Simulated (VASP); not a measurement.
# RbTl2N (P6_3/mmc) in VASP: notebook

The runs below take RbTl2N through single point, relaxation of cell and atoms, with PBE.

Everything below comes from runs of VASP 6.6.1. Logs are shortened: lines on timing, memory, paths and dates and some standing lists are left out, and cuts for length are marked.

## (1) The cell of the first run

Symmetry: P6_3/mmc, No. 194, hexagonal system. Conventional cell: a = 3.882 Å, b = 3.882 Å, c = 16.883 Å, α = 90.00°, β = 90.00°, γ = 120.00°. Rb (site symmetry -6m2) has 6 Tl at 3.68 Å and 6 Rb at 3.88 Å and 6 N at 4.78 Å within 4.8 Å. Within 3.4 Å of Tl (site symmetry 3m) lie 3 N at 2.59 Å. Within 3.4 Å of N (site symmetry -3m) lie 6 Tl at 2.59 Å.

## (2) Single point, PBE

INCAR

```
SYSTEM = RbTl2N
ALGO = Normal ; EDIFF = 1E-6
ENCUT = 520 ; GGA = PE
ISIF = 2 ; ISMEAR = 0
LASPH = .True. ; LCHARG = .True.
LELF = .True. ; LREAL = .False.
LVHAR = .True. ; LWAVE = .False.
NBANDS = 50 ; NELM = 100
PREC = Accurate ; SIGMA = 0.15
```

KPOINTS

```
k-points
0
Gamma
  4 4 1
  0 0 0
```

POSCAR

```
RbTl2N
1.0
    3.8817847948      0.0000000000      0.0000000000
   -1.9408923974      3.3617242443      0.0000000000
    0.0000000000      0.0000000000     16.8826531246
Rb Tl N
2 4 2
Direct
    0.6666666667      0.3333333333      0.7500000000
    0.3333333333      0.6666666667      0.2500000000
    0.6666666667      0.3333333333      0.0770185300
    0.3333333333      0.6666666667      0.9229814700
    0.3333333333      0.6666666667      0.5770185300
    0.6666666667      0.3333333333      0.4229814700
    0.0000000000      0.0000000000      0.5000000000
    0.0000000000      0.0000000000      0.0000000000
```

Potentials or basis: VASP PAW PBE potentials, release 64 (Rb_sv, Tl_d, N).

Command:

```
> cat potpaw_PBE.64/Rb_sv/POTCAR potpaw_PBE.64/Tl_d/POTCAR potpaw_PBE.64/N/POTCAR > POTCAR
> mpirun -np 1 vasp_std > vasp.out
```

OUTCAR:

```text
SYSTEM = RbTl2N
   EDIFF = 1E-6
   ENCUT = 520
   GGA = PE
   ISIF = 2
   ISMEAR = 0
   LASPH = .True.
   LREAL = .False.
   NELM = 100
   PREC = Accurate

 ion  position               nearest neighbor table
   1  0.667  0.333  0.750-   4 3.68   5 3.68   4 3.68   5 3.68   4 3.68   5 3.68
   2  0.333  0.667  0.250-   3 3.68   6 3.68   3 3.68   6 3.68   3 3.68   6 3.68
   3  0.667  0.333  0.077-   8 2.59   8 2.59   8 2.59   4 3.43   4 3.43   4 3.43   2 3.68   2 3.68
                             2 3.68
   4  0.333  0.667  0.923-   8 2.59   8 2.59   8 2.59   3 3.43   3 3.43   3 3.43   1 3.68   1 3.68
                             1 3.68
   5  0.333  0.667  0.577-   7 2.59   7 2.59   7 2.59   6 3.43   6 3.43   6 3.43   1 3.68   1 3.68
                             1 3.68
   6  0.667  0.333  0.423-   7 2.59   7 2.59   7 2.59   5 3.43   5 3.43   5 3.43   2 3.68   2 3.68
                             2 3.68
   7  0.000  0.000  0.500-   5 2.59   6 2.59   5 2.59   6 2.59   6 2.59   5 2.59
   8  0.000  0.000  0.000-   3 2.59   4 2.59   4 2.59   3 2.59   3 2.59   4 2.59

  LATTYP: Found a hexagonal cell.
 ALAT       =     3.8817847948
 C/A-ratio  =     4.3491986334

  Lattice vectors:

 A1 = (   3.8817847948,   0.0000000000,   0.0000000000)
 A2 = (  -1.9408923974,   3.3617242443,   0.0000000000)
 A3 = (   0.0000000000,   0.0000000000,  16.8826531246)

Analysis of symmetry for initial positions (statically):
=====================================================================
 Subroutine PRICEL returns:
 Original cell was already a primitive cell.

 Routine SETGRP: Setting up the symmetry group for a
 hexagonal supercell.

 Subroutine GETGRP returns: Found 24 space group operations
 (whereof 12 operations were pure point group operations)
 out of a pool of 24 trial point group operations.

The static configuration has the point symmetry D_3d.
 The point group associated with its full space group is D_6h.

Analysis of symmetry for dynamics (positions and initial velocities):
=====================================================================
 Subroutine PRICEL returns:
 Original cell was already a primitive cell.

 Routine SETGRP: Setting up the symmetry group for a
 hexagonal supercell.

 Subroutine GETGRP returns: Found 24 space group operations
 (whereof 12 operations were pure point group operations)
 out of a pool of 24 trial point group operations.

The dynamic configuration has the point symmetry D_3d.
 The point group associated with its full space group is D_6h.

 Subroutine INISYM returns: Found 24 space group operations
 (whereof 12 operations are pure point group operations),
 and found     1 'primitive' translations

----------------------------------------------------------------------------------------

                                     Primitive cell

  volume of cell :     220.3100

  direct lattice vectors                    reciprocal lattice vectors
     3.881784795  0.000000000  0.000000000     0.257613457  0.148733199  0.000000000
    -1.940892397  3.361724244  0.000000000     0.000000000  0.297466397  0.000000000
     0.000000000  0.000000000 16.882653125     0.000000000  0.000000000  0.059232396

  length of vectors
     3.881784795  3.881784795 16.882653125     0.297466397  0.297466397  0.059232396

  position of ions in fractional coordinates (direct lattice)
     0.666666667  0.333333333  0.750000000
     0.333333333  0.666666667  0.250000000
     0.666666667  0.333333333  0.077018530
     0.333333333  0.666666667  0.922981470
     0.333333333  0.666666667  0.577018530
     0.666666667  0.333333333  0.422981470
     0.000000000  0.000000000  0.500000000
     0.000000000  0.000000000  0.000000000

  ion indices of the primitive-cell ions
   primitive index   ion index
                 1           1
                 2           2
                 3           3
                 4           4
                 5           5
                 6           6
                 7           7
                 8           8

----------------------------------------------------------------------------------------

 KPOINTS: k-points

Automatic generation of k-mesh.
 Grid dimensions read from file:
 generate k-points for:    4    4    1

 Generating k-lattice:

  Cartesian coordinates                     Fractional coordinates (reciprocal lattice)
     0.064403364  0.037183300  0.000000000     0.250000000  0.000000000  0.000000000
     0.000000000  0.074366599  0.000000000     0.000000000  0.250000000  0.000000000
     0.000000000  0.000000000  0.059232396     0.000000000  0.000000000  1.000000000

  Length of vectors
     0.074366599  0.074366599  0.059232396

  Shift w.r.t. Gamma in fractional coordinates (k-lattice)
     0.000000000  0.000000000  0.000000000

 Subroutine IBZKPT returns following result:
 ===========================================

 Found      4 irreducible k-points:

 Following reciprocal coordinates:
            Coordinates               Weight
  0.000000  0.000000  0.000000      1.000000
  0.250000 -0.000000  0.000000      6.000000
  0.500000 -0.000000  0.000000      3.000000
  0.250000  0.250000  0.000000      6.000000
   k-points           NKPTS =      4   k-points in BZ     NKDIM =      4   number of bands    NBANDS=     50
   number of dos      NEDOS =    301   number of ions     NIONS =      8
   total plane-waves  NPLWV = 113400
   dimension x,y,z NGX =    30 NGY =   30 NGZ =  126
   dimension x,y,z NGXF=    60 NGYF=   60 NGZF=  252
   ions per type =               2   4   2
   NGX,Y,Z   is equivalent  to a cutoff of  12.85, 12.85, 12.41 a.u.
   NGXF,Y,Z  is equivalent  to a cutoff of  25.70, 25.70, 24.81 a.u.
 SYSTEM =  RbTl2N
   PREC   = accura    normal or accurate (medium, high low for compatibility)
   ISTART =      0    job   : 0-new  1-cont  2-samecut
   ICHARG =      2    charge: 1-file 2-atom 10-const
   ISPIN  =      1    spin polarized calculation?
   LNONCOLLINEAR =      F non collinear calculations
   LSORBIT =      F    spin-orbit coupling
   LASPH  =      T    aspherical Exc in radial PAW
   ENCUT  =  520.0 eV  38.22 Ry    6.18 a.u.   7.22  7.22 31.39*2*pi/ulx,y,z
   NELM   =    100;   NELMIN=  2; NELMDL= -5     # of ELM steps
   EDIFF  = 0.1E-05   stopping-criterion for ELM
   LREAL  =      F    real-space projection
[... 7 lines left out ...]
   TEBEG  =    0.0;   TEEND  =   0.0 temperature during run
   PSTRESS=    0.0 pullay stress
   NELECT =      80.0000    total number of electrons
   NUPDOWN=      -1.0000    fix difference up-down
   EMIN   =  10.00;   EMAX   =-10.00  energy-range for DOS
   EFERMI =   0.00;   METHOD = LEGACY
   ISMEAR =     0;   SIGMA  =   0.15  broadening in eV -4-tet -1-fermi 0-gaus
   EFERMI_NEDOS =   21; number of points for ismear=-14 and -15
   IALGO  =     38    algorithm
   IMIX   =      4    mixing-type and parameters
     AMIX     =   0.40;   BMIX     =  1.00
     AMIX_MAG =   1.60;   BMIX_MAG =  1.00
  volume/ion in A,a.u.               =      27.54       185.84
  Fermi-wavevector in a.u.,A,eV,Ry     =   1.167957  2.207118 18.560019  1.364123
  Thomas-Fermi vector in A             =   2.304450
   LORBIT       =      0    0 simple, 1 ext, 2 COOP (PROOUT), +10 PAW based schemes
   GGA     = PE    functional components
   LHFCALC =     F    Hartree Fock is set to
   AEXX    =    0.0000 exact exchange contribution
   IVDW    =     0    specifies the selected vdW correction
   LEPSILON=     F    determine dielectric tensor
   LRPA    =     F    only Hartree local field effects (RPA)
 non-spin polarized calculation
 Gauss-broadening in eV      SIGMA  =   0.15
  energy-cutoff  :      520.00
  volume of cell :      220.31
 maximum number of plane-waves:      5956
 NGX is ok and might be reduce to    30
   NGX = 15   NGY = 15   NGZ = 63

 number of electron      79.9999997 magnetization

 Free energy of the ion-electron system (eV)
  ---------------------------------------------------
  ext. energy  EPLUGINS =         0.00000000
  ---------------------------------------------------
  free energy    TOTEN  =       -23.72334312 eV

  energy without entropy =      -23.68018762  energy(sigma->0) =      -23.70176537

 E-fermi :   4.1564     XC(G=0):  -9.0878

 val. band max:        4.1289352488   @ k =   0.5000  -0.0000   0.0000
 cond. band min:       4.5432022087   @ k =   0.0000   0.0000   0.0000
 fundamental gap:      0.4142669599
 Fermi energy:         4.1563780130

 k-point     1 :       0.0000    0.0000    0.0000
  band No.  band energies     occupation
      1     -24.4182      2.00000
      2     -24.4182      2.00000
      3      -9.1499      2.00000
      4      -9.1101      2.00000
      5      -8.5682      2.00000
      6      -8.5179      2.00000
[... 42 lines left out ...]
     49       9.1384      0.00000
     50       9.3339      0.00000

 k-point     2 :       0.2500   -0.0000    0.0000
  band No.  band energies     occupation
      1     -24.3794      2.00000
      2     -24.3794      2.00000
      3      -9.0154      2.00000
      4      -9.0154      2.00000
      5      -8.6359      2.00000
      6      -8.6278      2.00000
[... 42 lines left out ...]
     49       8.3178      0.00000
     50       9.1482      0.00000

 k-point     3 :       0.5000   -0.0000    0.0000
  band No.  band energies     occupation
      1     -24.3400      2.00000
      2     -24.3400      2.00000
      3      -9.0127      2.00000
      4      -9.0113      2.00000
      5      -8.9626      2.00000
      6      -8.9474      2.00000
[... 42 lines left out ...]
     49       8.5618      0.00000
     50       8.5826      0.00000

 k-point     4 :       0.2500    0.2500    0.0000
  band No.  band energies     occupation
      1     -24.3401      2.00000
      2     -24.3401      2.00000
      3      -8.9495      2.00000
      4      -8.9454      2.00000
      5      -8.8663      2.00000
      6      -8.8652      2.00000
[... 42 lines left out ...]
     49       7.4462      0.00000
     50       7.4772      0.00000

------------------------ aborting loop because EDIFF is reached ----------------------------------------

  FORCE on cell =-STRESS in cart. coord.  units (eV):
  Direction    XX          YY          ZZ          XY          YZ          ZX
  --------------------------------------------------------------------------------------
  -------------------------------------------------------------------------------------
  Total       -0.5277165     -0.5277165      0.5793075      0.0000000      0.0000000      0.0000000
  in kB       -3.8377527     -3.8377527      4.2129425      0.0000000      0.0000000      0.0000000
  external PRESSURE =      -1.1541877 kB  Pullay stress =       0.0000000 kB

 VOLUME and BASIS-vectors are now :
 -----------------------------------------------------------------------------
  energy-cutoff  :      520.00
  volume of cell :      220.31
      direct lattice vectors                 reciprocal lattice vectors
     3.881784795  0.000000000  0.000000000     0.257613457  0.148733199  0.000000000
    -1.940892397  3.361724244  0.000000000     0.000000000  0.297466397  0.000000000
     0.000000000  0.000000000 16.882653125     0.000000000  0.000000000  0.059232396

 POSITION                                       TOTAL-FORCE (eV/Angst)
 -----------------------------------------------------------------------------------
      1.94089      1.12057     12.66199        -0.000000     -0.000000      0.000000
     -0.00000      2.24115      4.22066         0.000000      0.000000      0.000000
      1.94089      1.12057      1.30028         0.000000     -0.000000     -0.039671
     -0.00000      2.24115     15.58238        -0.000000     -0.000000      0.039671
     -0.00000      2.24115      9.74160         0.000000      0.000000     -0.039671
      1.94089      1.12057      7.14105         0.000000     -0.000000      0.039671
      0.00000      0.00000      8.44133        -0.000000      0.000000      0.000000
      0.00000      0.00000      0.00000        -0.000000      0.000000      0.000000
 -----------------------------------------------------------------------------------
    total drift:                                0.000000     -0.000000      0.000000

  FREE ENERGIE OF THE ION-ELECTRON SYSTEM (eV)
  ---------------------------------------------------
  free  energy   TOTEN  =       -23.7233431191 eV

  energy  without entropy=      -23.6801876218  energy(sigma->0) =      -23.70176537
```

Wall time 2.7 min (1 thread of Oxide Virtual Turin-like, shared host); peak memory 0.29 GiB.

What came out:

```yaml
Free_energy: -23.7233 eV
Pressure: -0.1 GPa
Largest_force: 0.040 eV/Å
```

Forces in eV/Å, atoms in the order of the input:
```
Rb   0.000  0.000  0.000
Rb   0.000  0.000  0.000
Tl   0.000  0.000 -0.040
Tl   0.000  0.000  0.040
Tl   0.000  0.000 -0.040
Tl   0.000  0.000  0.040
N    0.000  0.000  0.000
N    0.000  0.000  0.000
```

Levels at points of the mesh, in eV from the Fermi level:
```csv
k point,band 36,band 37,band 38,band 39,band 40,band 41,band 42,band 43,band 44,band 45
"(0.00, 0.00, 0.00)",-0.88,-0.66,-0.66,-0.66,-0.66,0.39,0.96,1.36,2.49,4.44
"(0.50, 0.00, 0.00)",-2.54,-1.54,-1.52,-0.47,-0.34,-0.03,0.69,1.65,2.08,2.17
```

Caveat: the k points lie up to 0.47 Å⁻¹ apart; spin-orbit coupling is left out, which moves the levels of the heavy elements.

## (3) Relaxation of cell and atoms, PBE

This run uses another cell than the first one, of 24.27 Å³/atom, 0.881 times its volume.

INCAR

```
SYSTEM = RbTl2N
  PREC = Accurate
  ENCUT = 600
  EDIFF = 1E-6
  ISMEAR = 0
  SIGMA = 0.15
  LREAL = .False.
  LASPH = .True.
  NELM = 60
  ALGO = Normal
  ISIF = 3
  LWAVE = .False.
  LCHARG = .False.
  GGA = PE
  IBRION = 2
  NSW = 36
  EDIFFG = -0.08
```

KPOINTS

```
Automatic mesh
0
Gamma
  4 4 1
  0 0 0
```

POSCAR

```
RbTl2N
1.0
    3.8590862200      0.0000000000      0.0000000000
   -1.9295431100      3.3420667000      0.0000000000
    0.0000000000      0.0000000000     15.0573319400
Rb Tl N
2 4 2
Direct
    0.6666666700      0.3333333300      0.7500000000
    0.3333333300      0.6666666700      0.2500000000
    0.6666666700      0.3333333300      0.0855902300
    0.3333333300      0.6666666700      0.9144097700
    0.3333333300      0.6666666700      0.5855902300
    0.6666666700      0.3333333300      0.4144097700
    0.0000000000      0.0000000000      0.5000000000
    0.0000000000      0.0000000000      0.0000000000
```

Potentials or basis: VASP PAW PBE potentials, release 64 (Rb_sv, Tl_d, N).

Command:

```
> cat potpaw_PBE.64/Rb_sv/POTCAR potpaw_PBE.64/Tl_d/POTCAR potpaw_PBE.64/N/POTCAR > POTCAR
> mpirun -np 1 vasp_std > vasp.out
```

Wall time 12 min (1 thread of Oxide Virtual Turin-like, shared host); peak memory 0.35 GiB.

It converged, with:

```
Free energy                            : -23.7218 eV
Relaxed volume                         : 27.89 Å³/atom
Relaxed cell                           : a = 3.865 Å, b = 3.865 Å, c = 17.246 Å, α = 90.00°, β = 90.00°, γ = 120.00°
Space group after relaxing (to 0.05 Å) : P6_3/mmc (No. 194)
Energy gained by relaxing              : 92.9 meV/atom
Ionic steps                            : 8
Pressure after relaxing                : -0.4 GPa
Largest force after relaxing           : 0.046 eV/Å
```

Forces on the atoms (eV/Å):
```
Rb   0.000  0.000  0.000
Rb   0.000  0.000  0.000
Tl   0.000  0.000  0.046
Tl   0.000  0.000 -0.046
Tl   0.000  0.000  0.046
Tl   0.000  0.000 -0.046
N    0.000  0.000  0.000
N    0.000  0.000  0.000
```

Stress tensor (GPa, compression positive):
```
-0.40  0.00  0.00
 0.00 -0.40  0.00
 0.00  0.00 -0.29
```

Step by step:
| step | energy change (eV) | largest force (eV/Å) | pressure (GPa) | volume (Å³) |
| --- | --- | --- | --- | --- |
| 1 | 0.0000 | 0.7646 | 4.72 | 194.20 |
| 2 | -0.4737 | 0.7219 | 0.10 | 214.94 |
| 3 | -0.5068 | 0.7212 | -1.16 | 223.58 |
| 4 | -0.6511 | 0.3499 | -0.63 | 222.18 |
| 5 | -0.7148 | 0.0928 | 0.12 | 220.59 |
| 6 | -0.7153 | 0.1441 | 0.21 | 220.41 |
| 7 | -0.7351 | 0.1028 | -0.06 | 221.65 |
| 8 | -0.7435 | 0.0457 | -0.36 | 223.13 |

Final structure:
```cif
data_structure
_symmetry_space_group_name_H-M 'P 1'
_symmetry_Int_Tables_number 1
_cell_length_a 3.8651
_cell_length_b 3.8651
_cell_length_c 17.2463
_cell_angle_alpha 90.000
_cell_angle_beta 90.000
_cell_angle_gamma 120.000
_cell_volume 223.13
loop_
_atom_site_label
_atom_site_type_symbol
_atom_site_fract_x
_atom_site_fract_y
_atom_site_fract_z
_atom_site_occupancy
Rb1 Rb 0.66667 0.33333 0.75000 1
Rb2 Rb 0.33333 0.66667 0.25000 1
Tl1 Tl 0.66667 0.33333 0.07580 1
Tl2 Tl 0.33333 0.66667 0.92420 1
Tl3 Tl 0.33333 0.66667 0.57580 1
Tl4 Tl 0.66667 0.33333 0.42420 1
N1 N 0.00000 0.00000 0.50000 1
N2 N 0.00000 0.00000 0.00000 1
```

Levels at points of the mesh, in eV from the Fermi level:
| k point | band 37 | band 38 | band 39 | band 40 | band 41 | band 42 | band 43 | band 44 |
| --- | --- | --- | --- | --- | --- | --- | --- | --- |
| (0.00, 0.00, 0.00) | -0.65 | -0.65 | -0.65 | -0.65 | 0.32 | 0.89 | 1.26 | 2.29 |
| (0.50, 0.00, 0.00) | -1.52 | -1.50 | -0.46 | -0.35 | -0.01 | 0.67 | 1.55 | 1.97 |

Caveat: the k points lie up to 0.47 Å⁻¹ apart in the final cell; spin-orbit coupling is left out, which moves the levels of the heavy elements; the relaxation stopped at a loose force limit of 0.08 eV/Å, so its end isn't a converged minimum.
